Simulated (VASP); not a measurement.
Input of a VASP 6.6.1 run:

File POSCAR:

```
Te2Mo
1.0
    3.8473789715      0.0000000000      0.0000000000
   -1.9236894858      3.3319279273      0.0000000000
    0.0000000000      0.0000000000     22.7517376597
Te Mo
4 2
Direct
    0.3333333333      0.6666666667      0.0765285846
    0.6666666667      0.3333333333      0.7787587513
    0.6666666667      0.3333333333      0.9234714154
    0.3333333333      0.6666666667      0.2212412487
    0.3333333333      0.6666666667      0.8510711437
    0.6666666667      0.3333333333      0.1489288563
```

The input INCAR.step1:

```
SYSTEM = Te2Mo
ALGO = Normal
EDIFF = 1E-4
ENCUT = 520
GGA = PE
ISMEAR = 0
LASPH = .TRUE.
LCHARG = .FALSE.
LREAL = .FALSE.
LWAVE = .TRUE.
NBANDS = 35
NELM = 60
PREC = Accurate
SIGMA = 0.05
```

Contents of INCAR.step2:

```
SYSTEM = Te2Mo
ALGO = Normal
EDIFF = 1E-6
ENCUT = 520
ISIF = 2
ISMEAR = 0
ISTART = 1
LASPH = .TRUE.
LCHARG = .TRUE.
LELF = .TRUE.
LMIXTAU = .TRUE.
LREAL = .FALSE.
LVHAR = .TRUE.
LWAVE = .FALSE.
METAGGA = R2SCAN
NBANDS = 35
NELM = 60
PREC = Accurate
SIGMA = 0.05
```

File KPOINTS:

```
k-points
0
G
  12 12 2
  0 0 0
```

Potentials or basis: VASP PAW PBE potentials, release 64 (Te, Mo_sv).

Launch:

```bash
$ cat potpaw_PBE.64/Te/POTCAR potpaw_PBE.64/Mo_sv/POTCAR > POTCAR
$ cp INCAR.step1 INCAR
$ mpirun -np 1 vasp_std > vasp.out
$ cp INCAR.step2 INCAR
$ mpirun -np 1 vasp_std > vasp.out
```

(1) What does it give for the band gap on the k mesh?

(2) What does it give for the largest force?

Answers

(1) zero (bands 26 and 27 overlap by 0.38 eV).

(2) 0.806 eV/Å.

Caveat: the cell differs from its parent crystal (strain +0.080 along x and y, -0.080 along z); there is no dipole correction, which matters where the two faces differ; the PAW data sets were made with another functional, which shifts forces and pressure a little; spin-orbit coupling is left out, which moves the levels of the heavy elements.

The r2SCAN single point behind this (6 atoms in its input) took 69 min of wall time on one MPI rank of Intel Xeon 8259CL. The host was shared, so the time is rough.
